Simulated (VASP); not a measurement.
# KI (Fm-3m) in VASP: further runs

KI is run at these levels: PBE; tasks: single point, relaxation of cell and atoms.

Everything below comes from runs of VASP 6.6.1. Logs are shortened: lines on timing, memory, paths and dates and some standing lists are left out, and cuts for length are marked.

### 1 The cell of the first run

It takes space group Fm-3m (No. 225, cubic). The conventional cell has a = 7.181 Å, b = 7.181 Å, c = 7.181 Å, α = 90.00°, β = 90.00°, γ = 90.00°. Within 4.7 Å of K (site symmetry m-3m) lie 6 I at 3.59 Å. Within 4.7 Å of I (site symmetry m-3m) lie 6 K at 3.59 Å.

### 2 Single point, PBE

The input, INCAR:

```
PREC = Accurate ; ENCUT = 500
EDIFF = 1E-6 ; ISMEAR = 0
SIGMA = 0.02 ; LREAL = F
LASPH = T ; NELM = 120
ALGO = Normal ; ISIF = 2
LWAVE = F ; LCHARG = F
GGA = PE ; NBANDS = 15
GGA_COMPAT = F
```

The input, KPOINTS:

```
regular mesh
0
Gamma
  6 6 6
```

The input, POSCAR:

```
KI
1.0
    0.0000000000      3.5906504121      3.5906504121
    3.5906504121      0.0000000000      3.5906504121
    3.5906504121      3.5906504121      0.0000000000
K I
1 1
Direct
    0.0000000000      0.0000000000      0.0000000000
    0.5000000000      0.5000000000      0.5000000000
```

Potentials or basis: VASP PAW PBE potentials, release 64 (K_sv, I).

On the command line:

```console
$ cat potpaw_PBE.64/K_sv/POTCAR potpaw_PBE.64/I/POTCAR > POTCAR
$ mpirun -np 1 vasp_std > vasp.out
```

OUTCAR:

```text
PREC = Accurate
   ENCUT = 500
   EDIFF = 1E-6
   ISMEAR = 0
   LREAL = F
   LASPH = T
   NELM = 120
   ISIF = 2
   GGA = PE

 ion  position               nearest neighbor table
   1  0.000  0.000  0.000-   2 3.59   2 3.59   2 3.59   2 3.59   2 3.59   2 3.59
   2  0.500  0.500  0.500-   1 3.59   1 3.59   1 3.59   1 3.59   1 3.59   1 3.59

  LATTYP: Found a face centered cubic cell.
 ALAT       =     7.1813008242

  Lattice vectors:

 A1 = (   0.0000000000,   3.5906504121,   3.5906504121)
 A2 = (   3.5906504121,   0.0000000000,   3.5906504121)
 A3 = (   3.5906504121,   3.5906504121,   0.0000000000)

Analysis of symmetry for initial positions (statically):
=====================================================================
 Subroutine PRICEL returns:
 Original cell was already a primitive cell.

 Routine SETGRP: Setting up the symmetry group for a
 face centered cubic supercell.

 Subroutine GETGRP returns: Found 48 space group operations
 (whereof 48 operations were pure point group operations)
 out of a pool of 48 trial point group operations.

The static configuration has the point symmetry O_h .

Analysis of symmetry for dynamics (positions and initial velocities):
=====================================================================
 Subroutine PRICEL returns:
 Original cell was already a primitive cell.

 Routine SETGRP: Setting up the symmetry group for a
 face centered cubic supercell.

 Subroutine GETGRP returns: Found 48 space group operations
 (whereof 48 operations were pure point group operations)
 out of a pool of 48 trial point group operations.

The dynamic configuration has the point symmetry O_h .

 Subroutine INISYM returns: Found 48 space group operations
 (whereof 48 operations are pure point group operations),
 and found     1 'primitive' translations

----------------------------------------------------------------------------------------

                                     Primitive cell

  volume of cell :      92.5869

  direct lattice vectors                    reciprocal lattice vectors
     0.000000000  3.590650412  3.590650412    -0.139250538  0.139250538  0.139250538
     3.590650412  0.000000000  3.590650412     0.139250538 -0.139250538  0.139250538
     3.590650412  3.590650412  0.000000000     0.139250538  0.139250538 -0.139250538

  length of vectors
     5.077946511  5.077946511  5.077946511     0.241189006  0.241189006  0.241189006

  position of ions in fractional coordinates (direct lattice)
     0.000000000  0.000000000  0.000000000
     0.500000000  0.500000000  0.500000000

[... 78 lines left out ...]
   NELECT =      16.0000    total number of electrons
   NUPDOWN=      -1.0000    fix difference up-down
   EMIN   =  10.00;   EMAX   =-10.00  energy-range for DOS
   EFERMI =   0.00;   METHOD = LEGACY
   ISMEAR =     0;   SIGMA  =   0.02  broadening in eV -4-tet -1-fermi 0-gaus
   EFERMI_NEDOS =   21; number of points for ismear=-14 and -15
   IALGO  =     38    algorithm
   IMIX   =      4    mixing-type and parameters
     AMIX     =   0.40;   BMIX     =  1.00
     AMIX_MAG =   1.60;   BMIX_MAG =  1.00
  volume/ion in A,a.u.               =      46.29       312.40
  Fermi-wavevector in a.u.,A,eV,Ry     =   0.911867  1.723180 11.313274  0.831502
  Thomas-Fermi vector in A             =   2.036197
   LORBIT       =      0    0 simple, 1 ext, 2 COOP (PROOUT), +10 PAW based schemes
   GGA     = PE    functional components
   LHFCALC =     F    Hartree Fock is set to
   AEXX    =    0.0000 exact exchange contribution
   IVDW    =     0    specifies the selected vdW correction
   LEPSILON=     F    determine dielectric tensor
   LRPA    =     F    only Hartree local field effects (RPA)
 non-spin polarized calculation
 Gauss-broadening in eV      SIGMA  =   0.02
  energy-cutoff  :      500.00
  volume of cell :       92.59
 maximum number of plane-waves:      2397
 NGX is ok and might be reduce to    40
   NGX = 19   NGY = 19   NGZ = 19

 number of electron      16.0000001 magnetization

 Free energy of the ion-electron system (eV)
  ---------------------------------------------------
  ext. energy  EPLUGINS =         0.00000000
  ---------------------------------------------------
  free energy    TOTEN  =        -5.56505168 eV

  energy without entropy =       -5.56505168  energy(sigma->0) =       -5.56505168

 E-fermi :  -0.5185     XC(G=0):  -6.9892

 val. band max:       -0.6598158622   @ k =   0.0000   0.0000   0.0000
 cond. band min:       3.1925663220   @ k =   0.0000   0.0000   0.0000
 fundamental gap:      3.8523821841
 Fermi energy:        -0.5184682688

 k-point     1 :       0.0000    0.0000    0.0000
  band No.  band energies     occupation
      1     -29.2515      2.00000
      2     -12.7330      2.00000
      3     -12.7330      2.00000
      4     -12.7330      2.00000
      5     -11.0924      2.00000
      6      -0.6598      2.00000
      7      -0.6598      2.00000
      8      -0.6598      2.00000
      9       3.1926      0.00000
     10       5.8520      0.00000
     11       5.8520      0.00000
     12       5.8520      0.00000
     13       6.5373      0.00000
     14       6.5373      0.00000
[... 257 lines left out ...]
      2     -12.7646      2.00000
      3     -12.7637      2.00000
      4     -12.7530      2.00000
      5     -10.9360      2.00000
      6      -1.4643      2.00000
      7      -1.1776      2.00000
      8      -1.1547      2.00000
      9       5.0312      0.00000
     10       5.5973      0.00000
     11       6.6562      0.00000
     12       7.4884      0.00000
     13       7.7910      0.00000
     14       8.8549      0.00000
     15       9.2192      0.00000

------------------------ aborting loop because EDIFF is reached ----------------------------------------

  FORCE on cell =-STRESS in cart. coord.  units (eV):
  Direction    XX          YY          ZZ          XY          YZ          ZX
  --------------------------------------------------------------------------------------
  -------------------------------------------------------------------------------------
  Total        0.0180118      0.0180118      0.0180118      0.0000000      0.0000000     -0.0000000
  in kB        0.3116865      0.3116865      0.3116865      0.0000000      0.0000000     -0.0000000
  external PRESSURE =       0.3116865 kB  Pullay stress =       0.0000000 kB

 VOLUME and BASIS-vectors are now :
 -----------------------------------------------------------------------------
  energy-cutoff  :      500.00
  volume of cell :       92.59
      direct lattice vectors                 reciprocal lattice vectors
     0.000000000  3.590650412  3.590650412    -0.139250538  0.139250538  0.139250538
     3.590650412  0.000000000  3.590650412     0.139250538 -0.139250538  0.139250538
     3.590650412  3.590650412  0.000000000     0.139250538  0.139250538 -0.139250538

 POSITION                                       TOTAL-FORCE (eV/Angst)
 -----------------------------------------------------------------------------------
      0.00000      0.00000      0.00000        -0.000000      0.000000      0.000000
      3.59065      3.59065      3.59065         0.000000      0.000000      0.000000
 -----------------------------------------------------------------------------------
    total drift:                                0.000000     -0.000000     -0.000000

  FREE ENERGIE OF THE ION-ELECTRON SYSTEM (eV)
  ---------------------------------------------------
  free  energy   TOTEN  =        -5.5650516807 eV

  energy  without entropy=       -5.5650516807  energy(sigma->0) =       -5.56505168
```

It took 21 s on 1 thread of Intel Xeon 6975P-C, shared host; peak memory 0.24 GiB.

Results:

```yaml
Free_energy: -5.5651 eV
Pressure: 0.0 GPa
Band_gap_on_the_k_mesh: 3.85 eV, direct
```

Caveat: spin-orbit coupling is left out, which moves the levels of the heavy elements.

### 3 Relaxation of cell and atoms, PBE

This run uses another cell than the first one, of 45.36 Å³/atom, 0.980 times its volume.

The input, INCAR:

```
PREC     = Accurate       # precision mode
ENCUT    = 500            # plane-wave cutoff, eV
EDIFF    = 1E-7           # SCF threshold, eV
ISMEAR   = 0              # smearing method
SIGMA    = 0.02           # smearing width, eV
LREAL    = F              # projectors in reciprocal space
LASPH    = T              # aspherical terms in the spheres
NELM     = 120            # most SCF steps
ALGO     = Normal         # electronic algorithm
ISIF     = 3              # what is computed and relaxed
LWAVE    = F              # write WAVECAR
LCHARG   = F              # write CHGCAR
GGA      = PE             # functional
IBRION   = 2              # ionic algorithm
NSW      = 80             # ionic steps
EDIFFG   = -0.01          # ionic threshold
GGA_COMPAT= F            
NELMIN   = 4
```

KPOINTS is that of step 2.

The input, POSCAR:

```
KI
1.0
    0.0000000000      3.5664317646      3.5664317646
    3.5664317646      0.0000000000      3.5664317646
    3.5664317646      3.5664317646      0.0000000000
K I
1 1
Direct
    0.0000000000      0.0000000000      0.0000000000
    0.5000000000      0.5000000000      0.5000000000
```

Potentials or basis: VASP PAW PBE potentials, release 64 (K_sv, I).

On the command line:

```console
$ cat potpaw_PBE.64/K_sv/POTCAR potpaw_PBE.64/I/POTCAR > POTCAR
$ mpirun -np 1 vasp_std > vasp.out
```

OUTCAR:

```text
PREC = Accurate
   ENCUT = 500
   EDIFF = 1E-7
   ISMEAR = 0
   LREAL = F
   LASPH = T
   NELM = 120
   ISIF = 3
   GGA = PE
   IBRION = 2
   NSW = 80
   EDIFFG = -0.01
   NELMIN = 4

 ion  position               nearest neighbor table
   1  0.000  0.000  0.000-   2 3.57   2 3.57   2 3.57   2 3.57   2 3.57   2 3.57
   2  0.500  0.500  0.500-   1 3.57   1 3.57   1 3.57   1 3.57   1 3.57   1 3.57

  LATTYP: Found a face centered cubic cell.
 ALAT       =     7.1328635292

  Lattice vectors:

 A1 = (   0.0000000000,   3.5664317646,   3.5664317646)
 A2 = (   3.5664317646,   0.0000000000,   3.5664317646)
[... 176 lines left out ...]
  -------------------------------------------------------------------------------------
  Total        0.1430184      0.1430184      0.1430184      0.0000000      0.0000000     -0.0000000
  in kB        2.5256366      2.5256366      2.5256366      0.0000000      0.0000000     -0.0000000
  external PRESSURE =       2.5256366 kB  Pullay stress =       0.0000000 kB
[... 59 lines left out ...]
--------------------------------------- Ionic step        3  -------------------------------------------

 number of electron      16.0000001 magnetization

 Free energy of the ion-electron system (eV)
  ---------------------------------------------------
  ext. energy  EPLUGINS =         0.00000000
  ---------------------------------------------------
  free energy    TOTEN  =        -5.56490089 eV

  energy without entropy =       -5.56490089  energy(sigma->0) =       -5.56490089

 E-fermi :  -0.5911     XC(G=0):  -6.9740

 val. band max:       -0.6780116656   @ k =   0.0000   0.0000   0.0000
 cond. band min:       3.1664980474   @ k =   0.0000   0.0000   0.0000
 fundamental gap:      3.8445097130
 Fermi energy:        -0.5910920191

 k-point     1 :       0.0000    0.0000    0.0000
  band No.  band energies     occupation
      1     -29.2769      2.00000
      2     -12.7579      2.00000
      3     -12.7579      2.00000
      4     -12.7579      2.00000
      5     -11.1053      2.00000
      6      -0.6780      2.00000
      7      -0.6780      2.00000
      8      -0.6780      2.00000
      9       3.1665      0.00000
     10       5.8345      0.00000
     11       5.8345      0.00000
     12       5.8345      0.00000
[... 252 lines left out ...]
  FREE ENERGIE OF THE ION-ELECTRON SYSTEM (eV)
  ---------------------------------------------------
  free  energy   TOTEN  =        -5.5649008912 eV

  energy  without entropy=       -5.5649008912  energy(sigma->0) =       -5.56490089

 reached required accuracy - stopping structural energy minimisation
```

Run time: 48 s. Hardware: 1 thread of Intel Xeon 6975P-C, shared host; peak memory 0.25 GiB.

What came out:

```
Free energy                            : -5.5649 eV
Relaxed volume                         : 46.47 Å³/atom
Relaxed cell                           : a = 5.084 Å, b = 5.084 Å, c = 5.084 Å, α = 60.00°, β = 60.00°, γ = 60.00°
Space group after relaxing (to 0.05 Å) : Fm-3m (No. 225)
Energy gained by relaxing              : 0.8 meV/atom
Ionic steps                            : 3
Pressure after relaxing                : 0.0 GPa
Band gap on the k mesh                 : 3.84 eV, direct
```

The path:
| step | energy change (eV) | largest force (eV/Å) | pressure (GPa) | volume (Å³) |
| --- | --- | --- | --- | --- |
| 1 | 0.0000 | 0.0000 | 0.25 | 90.73 |
| 2 | -0.0011 | 0.0000 | 0.13 | 91.67 |
| 3 | -0.0016 | 0.0000 | -0.02 | 92.94 |

Final structure:
```
K I
1.0
     0.00000    3.59524    3.59524
     3.59524    0.00000    3.59524
     3.59524    3.59524    0.00000
K I
1 1
Direct
  0.00000 0.00000 0.00000
  0.50000 0.50000 0.50000
```

Caveat: spin-orbit coupling is left out, which moves the levels of the heavy elements. PBE usually gives volumes a little too large and moduli too small.
